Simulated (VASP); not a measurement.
AlSi20H8Cl3, 32 atoms in the cell. The cell holds a slab with vacuum, 32 atoms: a = 7.679 Å, b = 7.679 Å, c = 17.256 Å, α = 90.00°, β = 90.00°, γ = 90.00°. 

| Item | Value |
| --- | --- |
| Program | VASP 6.6.1 |
| Task | single point |
| Functional | PBE |
| Potentials or basis | VASP PAW PBE potentials, release 64 (H, Si, Al, Cl) |
| Cutoff | 400 eV |
| k mesh | 1 × 1 × 1 |
| Occupations | fermi-dirac, width 0.05 eV |
| Spin | no spin polarisation |
| Dipole correction | no |
| Further INCAR settings | LREAL = Auto; ALGO = Normal; EDIFF = 1e-06; NBANDS = 78; NELMDL = -8 |

Potentials or basis: VASP PAW PBE potentials, release 64 (H, Si, Al, Cl).

Run with:

```sh
$ cat potpaw_PBE.64/H/POTCAR potpaw_PBE.64/Si/POTCAR potpaw_PBE.64/Al/POTCAR potpaw_PBE.64/Cl/POTCAR > POTCAR
$ mpirun -np 1 vasp_gam > vasp.out
```

Hardware: 1 thread of Intel Xeon 8481C, on a shared host.

Problem. How long does it take, and how much memory?

Solution. It took 2.4 min on 1 thread of Intel Xeon 8481C, with other jobs on the host, peak memory 0.64 GiB. Counts: scf iterations 28, k points 1.
